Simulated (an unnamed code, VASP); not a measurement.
## SiNi in VASP and in the unnamed code

```
CELL_PARAMETERS angstrom
5.13865 0.00000 0.00000
0.00000 3.39691 0.00000
0.00000 0.00000 5.59917
ATOMIC_POSITIONS crystal
Si 0.82093 0.75000 0.58581
Si 0.17907 0.25000 0.41419
Si 0.32093 0.75000 0.91419
Si 0.67907 0.25000 0.08581
Ni 0.50843 0.25000 0.68856
Ni 0.49157 0.75000 0.31144
Ni 0.00843 0.25000 0.81144
Ni 0.99157 0.75000 0.18856
```

Alike in both runs: functional PBE; k mesh 8 × 12 × 7; occupations methfessel-paxton of order 1, width 0.1 eV; no spin polarisation.

The unnamed code relaxed the structure, and its values are those at the end. VASP's run is a single point on that final structure, the one shown.

|  | VASP | unnamed code |
| --- | --- | --- |
| version | VASP 6.6.1 | unnamed code |
| potentials or method | VASP PAW PBE potentials, release 64 (Si, Ni) | plane-wave PAW DFT |
| plane-wave cutoff (eV) | 600 | 420 |
| valence electrons in the cell | 56 | 88 |

```csv
,VASP,unnamed code,unnamed code less VASP
pressure (GPa),-0.1,0.0,+0.05
rms of the force components (eV/Å),0.005,0.001,-0.0044
```

VASP's potentials hold 56 valence electrons a cell and the unnamed code's 88, so a difference there can come from the potentials and not from the codes.

How long it took:

|  | VASP | unnamed code |
| --- | --- | --- |
| wall time | not given | 37 s |
| run on | 1 core | 4 threads |
| processor | Intel Xeon 8259CL | Intel Xeon 6975P-C (Granite Rapids) |
| launch command | `mpirun -np 1 vasp_std > vasp.out` | `dft run input.yaml --threads 4 --pin off --max-ram 9420MiB --backend cpu --events-out ev --progress --plain --runs-dir out` |

Each run was timed once on a shared host, so it is rough. The unnamed code's time covers its whole relaxation, of 6 steps. The unnamed code was a development build. These times show the scale of the cost.
